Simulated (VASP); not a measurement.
# P in VASP: single point with PBEsol+D4

Aim: the single point of P with PBEsol+D4.

Everything below comes from runs of VASP 6.6.1. Logs are shortened: lines on timing, memory, paths and dates and some standing lists are left out, and cuts for length are marked.

**1. The cell of the first run**

The cell holds a sheet with vacuum, 4 atoms: a = 3.284 Å, b = 4.326 Å, c = 28.000 Å, α = 90.00°, β = 90.00°, γ = 90.00°.

**2. Single point, PBEsol+D4**

The input, INCAR:

```
PREC = Accurate
ENCUT = 400
EDIFF = 1E-6
ISMEAR = 0
SIGMA = 0.03
LREAL = False
LASPH = True
NELM = 120
ALGO = Normal
ISIF = 2
LWAVE = False
LCHARG = False
LDIPOL = True
IDIPOL = 3
DIPOL = 0.5 0.5 0.287
GGA = PS
IVDW = 13
NBANDS = 18
GGA_COMPAT = False
NELMDL = -8
```

The input, KPOINTS:

```
Automatic mesh
0
Gamma
  10 8 1
```

The input, POSCAR:

```
P
1.0
    3.2841012763      0.0000000000      0.0000000000
    0.0000000000      4.3259528825      0.0000000000
    0.0000000000      0.0000000000     27.9999999997
P
4
Direct
    0.0000000000      0.0786215862      0.2495305821
    0.5000000000      0.4213784138      0.2495305821
    0.5000000000      0.5786215862      0.3254694179
    0.0000000000      0.9213784138      0.3254694179
```

Potentials or basis: VASP PAW PBE potentials, release 64 (P).

Run with:

```console
> cat potpaw_PBE.64/P/POTCAR > POTCAR
> mpirun -np 1 vasp_std > vasp.out
```

OUTCAR:

```text
PREC = Accurate
   ENCUT = 400
   EDIFF = 1E-6
   ISMEAR = 0
   LREAL = False
   LASPH = True
   NELM = 120
   ISIF = 2
   GGA = PS
   IVDW = 13
   NELMDL = -8

 ion  position               nearest neighbor table
   1  0.000  0.079  0.250-   2 2.21   2 2.21   4 2.23
   2  0.500  0.421  0.250-   1 2.21   1 2.21   3 2.23
   3  0.500  0.579  0.325-   4 2.21   4 2.21   2 2.23
   4  0.000  0.921  0.325-   3 2.21   3 2.21   1 2.23

  LATTYP: Found a simple orthorhombic cell.
 ALAT       =     3.2841012763
 B/A-ratio  =     1.3172410101
 C/A-ratio  =     8.5259246424

  Lattice vectors:

 A1 = (   3.2841012763,   0.0000000000,   0.0000000000)
 A2 = (   0.0000000000,   4.3259528825,   0.0000000000)
 A3 = (   0.0000000000,   0.0000000000,  27.9999999997)

Analysis of symmetry for initial positions (statically):
=====================================================================
 Subroutine PRICEL returns:
 Original cell was already a primitive cell.

 Routine SETGRP: Setting up the symmetry group for a
 simple orthorhombic supercell.

 Subroutine GETGRP returns: Found  8 space group operations
 (whereof  2 operations were pure point group operations)
 out of a pool of  8 trial point group operations.

The static configuration has the point symmetry C_1h.
 The point group associated with its full space group is D_2h.

Analysis of symmetry for dynamics (positions and initial velocities):
=====================================================================
 Subroutine PRICEL returns:
 Original cell was already a primitive cell.

 Routine SETGRP: Setting up the symmetry group for a
 simple orthorhombic supercell.

 Subroutine GETGRP returns: Found  8 space group operations
 (whereof  2 operations were pure point group operations)
 out of a pool of  8 trial point group operations.

The dynamic configuration has the point symmetry C_1h.
 The point group associated with its full space group is D_2h.

 Subroutine INISYM returns: Found  8 space group operations
 (whereof  2 operations are pure point group operations),
 and found     1 'primitive' translations

----------------------------------------------------------------------------------------

                                     Primitive cell

  volume of cell :     397.7923

  direct lattice vectors                    reciprocal lattice vectors
     3.284101276  0.000000000  0.000000000     0.304497309  0.000000000  0.000000000
     0.000000000  4.325952883  0.000000000     0.000000000  0.231162943  0.000000000
     0.000000000  0.000000000 28.000000000     0.000000000  0.000000000  0.035714286

  length of vectors
     3.284101276  4.325952883 28.000000000     0.304497309  0.231162943  0.035714286

  position of ions in fractional coordinates (direct lattice)
     0.000000000  0.078621586  0.249530582
     0.500000000  0.421378414  0.249530582
     0.500000000  0.578621586  0.325469418
     0.000000000  0.921378414  0.325469418

  ion indices of the primitive-cell ions
   primitive index   ion index
                 1           1
                 2           2
                 3           3
                 4           4

----------------------------------------------------------------------------------------

 KPOINTS: Automatic mesh

Automatic generation of k-mesh.
 Grid dimensions read from file:
 generate k-points for:   10    8    1

 Generating k-lattice:

  Cartesian coordinates                     Fractional coordinates (reciprocal lattice)
     0.030449731  0.000000000  0.000000000     0.100000000  0.000000000  0.000000000
     0.000000000  0.028895368  0.000000000     0.000000000  0.125000000  0.000000000
     0.000000000  0.000000000  0.035714286     0.000000000  0.000000000  1.000000000

  Length of vectors
     0.030449731  0.028895368  0.035714286

  Shift w.r.t. Gamma in fractional coordinates (k-lattice)
     0.000000000  0.000000000  0.000000000

 Subroutine IBZKPT returns following result:
 ===========================================

 Found     30 irreducible k-points:

 Following reciprocal coordinates:
            Coordinates               Weight
  0.000000  0.000000  0.000000      1.000000
  0.100000  0.000000  0.000000      2.000000
  0.200000  0.000000  0.000000      2.000000
  0.300000  0.000000  0.000000      2.000000
  0.400000  0.000000  0.000000      2.000000
  0.500000  0.000000  0.000000      1.000000
[... 16 lines left out ...]
  0.400000  0.375000  0.000000      4.000000
  0.500000  0.375000  0.000000      2.000000
 [... further k-points ...]
   k-points           NKPTS =     30   k-points in BZ     NKDIM =     30   number of bands    NBANDS=     18
   number of dos      NEDOS =    301   number of ions     NIONS =      4
   total plane-waves  NPLWV = 129024
   dimension x,y,z NGX =    24 NGY =   28 NGZ =  192
   dimension x,y,z NGXF=    48 NGYF=   56 NGZF=  384
   ions per type =               4
   NGX,Y,Z   is equivalent  to a cutoff of  12.15, 10.76, 11.40 a.u.
   NGXF,Y,Z  is equivalent  to a cutoff of  24.30, 21.52, 22.80 a.u.
 SYSTEM =  unknown system
   PREC   = accura    normal or accurate (medium, high low for compatibility)
   ISTART =      0    job   : 0-new  1-cont  2-samecut
   ICHARG =      2    charge: 1-file 2-atom 10-const
   ISPIN  =      1    spin polarized calculation?
   LNONCOLLINEAR =      F non collinear calculations
   LSORBIT =      F    spin-orbit coupling
   LASPH  =      T    aspherical Exc in radial PAW
   ENCUT  =  400.0 eV  29.40 Ry    5.42 a.u.   5.36  7.05 45.66*2*pi/ulx,y,z
   NELM   =    120;   NELMIN=  2; NELMDL= -8     # of ELM steps
   EDIFF  = 0.1E-05   stopping-criterion for ELM
   LREAL  =      F    real-space projection
   EDIFFG = 0.1E-04   stopping-criterion for IOM
   NSW    =      0    number of steps for IOM
   IBRION =     -1    ionic relax: 0-MD 1-quasi-New 2-CG
   NFREE  =      0    steps in history (QN), initial steepest desc. (CG)
   ISIF   =      2    stress and relaxation
   ISYM   =      2    0-nonsym 1-usesym 2-fastsym
   POTIM  = 0.5000    time-step for ionic-motion
   TEBEG  =    0.0;   TEEND  =   0.0 temperature during run
   PSTRESS=    0.0 pullay stress
   NELECT =      20.0000    total number of electrons
   NUPDOWN=      -1.0000    fix difference up-down
   EMIN   =  10.00;   EMAX   =-10.00  energy-range for DOS
   EFERMI =   0.00;   METHOD = LEGACY
   ISMEAR =     0;   SIGMA  =   0.03  broadening in eV -4-tet -1-fermi 0-gaus
   EFERMI_NEDOS =   21; number of points for ismear=-14 and -15
   IALGO  =     38    algorithm
   IMIX   =      4    mixing-type and parameters
     AMIX     =   0.40;   BMIX     =  1.00
     AMIX_MAG =   1.60;   BMIX_MAG =  1.00
  volume/ion in A,a.u.               =      99.45       671.11
  Fermi-wavevector in a.u.,A,eV,Ry     =   0.604226  1.141821  4.967337  0.365089
  Thomas-Fermi vector in A             =   1.657500
   LORBIT       =      0    0 simple, 1 ext, 2 COOP (PROOUT), +10 PAW based schemes
   GGA     = PS    functional components
   LHFCALC =     F    Hartree Fock is set to
   AEXX    =    0.0000 exact exchange contribution
   IVDW    =    13    specifies the selected vdW correction
   LEPSILON=     F    determine dielectric tensor
   LRPA    =     F    only Hartree local field effects (RPA)
 non-spin polarized calculation
 Gauss-broadening in eV      SIGMA  =   0.03
  energy-cutoff  :      400.00
  volume of cell :      397.79
 maximum number of plane-waves:      7286
 NGX is ok and might be reduce to    24

 dipolmoment           0.000000      0.000000     -0.000061 electrons x Angstroem

 number of electron      19.9999997 magnetization

 dipolmoment           0.000000      0.000000      0.000003 electrons x Angstroem

 Free energy of the ion-electron system (eV)
  ---------------------------------------------------
  ext. energy  EPLUGINS =         0.00000000
  ---------------------------------------------------
  free energy    TOTEN  =       -22.83578039 eV

  energy without entropy =      -22.83578039  energy(sigma->0) =      -22.83578039

 E-fermi :  -2.6060     XC(G=0):  -2.2710

 val. band max:       -2.7480241039   @ k =   0.0000   0.0000   0.0000
 cond. band min:      -2.1695733961   @ k =   0.0000   0.0000   0.0000
 fundamental gap:      0.5784507078
 Fermi energy:        -2.6060016986

 k-point     1 :       0.0000    0.0000    0.0000
  band No.  band energies     occupation
      1     -18.1304      2.00000
      2     -15.3919      2.00000
      3     -11.6951      2.00000
      4      -8.7043      2.00000
      5      -7.6882      2.00000
      6      -7.1617      2.00000
[... 10 lines left out ...]
     17       2.1646      0.00000
     18       2.4297      0.00000

 k-point     2 :       0.1000    0.0000    0.0000
  band No.  band energies     occupation
      1     -18.0089      2.00000
      2     -15.2662      2.00000
      3     -11.7805      2.00000
      4      -8.6066      2.00000
      5      -7.5778      2.00000
      6      -7.3201      2.00000
[... 10 lines left out ...]
     17       2.3050      0.00000
     18       2.5468      0.00000

 k-point     3 :       0.2000    0.0000    0.0000
  band No.  band energies     occupation
      1     -17.6466      2.00000
      2     -14.8900      2.00000
      3     -12.1572      2.00000
      4      -8.3256      2.00000
      5      -8.1583      2.00000
      6      -7.8381      2.00000
[... 10 lines left out ...]
     17       2.2070      0.00000
     18       2.6736      0.00000

 k-point     4 :       0.3000    0.0000    0.0000
  band No.  band energies     occupation
      1     -17.0504      2.00000
      2     -14.2669      2.00000
      3     -12.9854      2.00000
      4      -9.5695      2.00000
      5      -8.1453      2.00000
      6      -7.9130      2.00000
[... 10 lines left out ...]
     17       2.8355      0.00000
     18       2.8533      0.00000

 k-point     5 :       0.4000    0.0000    0.0000
  band No.  band energies     occupation
      1     -16.2351      2.00000
      2     -14.0988      2.00000
      3     -13.4034      2.00000
      4     -11.0149      2.00000
      5      -7.9157      2.00000
      6      -7.5339      2.00000
[... 10 lines left out ...]
     17       3.6577      0.00000
     18       3.7493      0.00000

 k-point     6 :       0.5000    0.0000    0.0000
  band No.  band energies     occupation
      1     -15.2301      2.00000
      2     -15.2301      2.00000
      3     -12.3116      2.00000
      4     -12.3116      2.00000
      5      -7.5443      2.00000
      6      -7.5443      2.00000
[... 307 lines left out ...]
 k-point    21 :       0.2000    0.3750    0.0000
  band No.  band energies     occupation
      1     -16.8723      2.00000
      2     -15.7611      2.00000
      3     -11.8699      2.00000
      4     -10.5821      2.00000
      5      -8.2334      2.00000
      6      -7.4344      2.00000
[... 10 lines left out ...]
     17       2.8820      0.00000
     18       3.2623      0.00000

 k-point    22 :       0.3000    0.3750    0.0000
  band No.  band energies     occupation
      1     -16.3054      2.00000
      2     -15.2376      2.00000
      3     -12.0699      2.00000
      4     -10.7841      2.00000
      5      -9.0487      2.00000
      6      -8.3307      2.00000
[... 10 lines left out ...]
     17       3.7796      0.00000
     18       4.1097      0.00000

 k-point    23 :       0.4000    0.3750    0.0000
  band No.  band energies     occupation
      1     -15.5656      2.00000
      2     -14.7019      2.00000
      3     -12.6425      2.00000
      4     -11.6678      2.00000
      5      -8.9055      2.00000
      6      -8.1420      2.00000
[... 10 lines left out ...]
     17       3.7481      0.00000
     18       4.1672      0.00000

 k-point    24 :       0.5000    0.3750    0.0000
  band No.  band energies     occupation
      1     -14.8213      2.00000
      2     -14.8213      2.00000
      3     -12.5692      2.00000
      4     -12.5692      2.00000
      5      -8.1713      2.00000
      6      -8.1713      2.00000
[... 10 lines left out ...]
     17       3.3258      0.00000
     18       3.3258      0.00000

 [... further k-points ...]

------------------------ aborting loop because EDIFF is reached ----------------------------------------

 vacuum level on the upper side and lower side of the slab       (xc-potential included)        -0.007        -0.007

  DFT-D4 for vdW energy calculation

  Edisp (eV):   -0.55715

  FORCE on cell =-STRESS in cart. coord.  units (eV):
  Direction    XX          YY          ZZ          XY          YZ          ZX
  --------------------------------------------------------------------------------------
  -------------------------------------------------------------------------------------
  Total      -0.02150    -0.03501    -0.08716    -0.00000     0.00000     0.00000
  in kB      -0.08660    -0.14100    -0.35104    -0.00000     0.00000     0.00000
  external pressure =       -0.19 kB  Pullay stress =        0.00 kB

 VOLUME and BASIS-vectors are now :
 -----------------------------------------------------------------------------
  energy-cutoff  :      400.00
  volume of cell :      397.79
      direct lattice vectors                 reciprocal lattice vectors
     3.284101276  0.000000000  0.000000000     0.304497309  0.000000000  0.000000000
     0.000000000  4.325952883  0.000000000     0.000000000  0.231162943  0.000000000
     0.000000000  0.000000000 28.000000000     0.000000000  0.000000000  0.035714286

 POSITION                                       TOTAL-FORCE (eV/Angst)
 -----------------------------------------------------------------------------------
      0.00000      0.34011      6.98686         0.000000      0.015672      0.019438
      1.64205      1.82286      6.98686        -0.000000     -0.015672      0.019438
      1.64205      2.50309      9.11314        -0.000000      0.015672     -0.019438
      0.00000      3.98584      9.11314        -0.000000     -0.015672     -0.019438
 -----------------------------------------------------------------------------------
    total drift:                               -0.000000     -0.000000      0.000037

  FREE ENERGIE OF THE ION-ELECTRON SYSTEM (eV)
  ---------------------------------------------------
  free  energy   TOTEN  =       -23.3929273175 eV

  energy  without entropy=      -23.3929273175  energy(sigma->0) =      -23.39292732

 vacuum level on the upper side and lower side of the slab         2.075         2.075
```

It took 4.2 min on 1 thread of Intel Xeon (Emerald Rapids), shared host; peak memory 0.4 GiB.

Results:

| Quantity | Value |
| --- | --- |
| Free energy | -23.3929 eV |
| Largest force | 0.025 eV/Å |
| Band gap on the k mesh | 0.58 eV |
| Dispersion energy per atom | -0.139 eV |

Forces in eV/Å, atoms in the order of the input:
```
P    0.000  0.016  0.019
P    0.000 -0.016  0.019
P    0.000  0.016 -0.019
P    0.000 -0.016 -0.019
```

Caveat: the PAW data sets were made with another functional, which shifts forces and pressure a little.
